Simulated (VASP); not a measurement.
Set up this calculation in VASP 6.6.1, as the native input.

* Task: relaxation of cell and atoms
* Functional: PBE
* Potentials or basis: VASP PAW PBE potentials, release 64 (Na_pv, Ti_sv)
* Cutoff: 600 eV
* k mesh: 3 × 3 × 4
* Occupations: gaussian, width 0.1 eV
* Spin: no spin polarisation
* Dipole correction: no
* Further INCAR settings: ALGO = Normal; EDIFF = 1e-06; IBRION = 2; EDIFFG = -0.04; NSW = 90; ISIF = 3

The structure of Na3Ti lies in POSCAR:

```
Na3Ti
1.0
    6.0710700252      0.0000000000      0.0000000000
   -3.0355350126      5.2577008700      0.0000000000
    0.0000000000      0.0000000000      4.8729704147
Na Ti
6 2
Direct
    0.8330000000      0.6660000000      0.2500000000
    0.1670000000      0.8330000000      0.7500000000
    0.3340000000      0.1670000000      0.2500000000
    0.1670000000      0.3340000000      0.7500000000
    0.8330000000      0.1670000000      0.2500000000
    0.6660000000      0.8330000000      0.7500000000
    0.3333333333      0.6666666667      0.2500000000
    0.6666666667      0.3333333333      0.7500000000
```

One way to write it, as run:

INCAR

```
  PREC = Accurate
  ENCUT = 600
  EDIFF = 1E-6
  ISMEAR = 0
  SIGMA = 0.1
  LREAL = False
  LASPH = True
  NELM = 80
  ALGO = Normal
  ISIF = 3
  LWAVE = False
  LCHARG = False
  GGA = PE
  IBRION = 2
  NSW = 90
  EDIFFG = -0.04
```

KPOINTS

```
regular mesh
0
Gamma
  3 3 4
```

Potentials or basis: VASP PAW PBE potentials, release 64 (Na_pv, Ti_sv).

Launch:

```sh
$ cat potpaw_PBE.64/Na_pv/POTCAR potpaw_PBE.64/Ti_sv/POTCAR > POTCAR
$ mpirun -np 1 vasp_std > vasp.out
```

Results of the run:

```json
{
 "Relaxed volume": "28.57 Å³/atom",
 "Relaxed cell": "a = 6.872 Å, b = 6.872 Å, c = 5.589 Å, α = 90.00°, β = 90.00°, γ = 120.00°",
 "Space group after relaxing (to 0.1 Å)": "P6_3/mmc (No. 194)",
 "Energy gained by relaxing": "274.5 meV/atom",
 "Ionic steps": "9",
 "Pressure after relaxing": "0.0 GPa",
 "Band gap on the k mesh": "zero (bands 33 and 34 overlap by 0.44 eV)"
}
```

Caveat: the k points lie up to 0.35 Å⁻¹ apart in the final cell; the volume moved by over 15 % at a fixed basis, so the end points are rough.

It took 16 min on 1 thread of Intel Xeon 8259CL, on a shared host, peak memory 0.34 GiB.
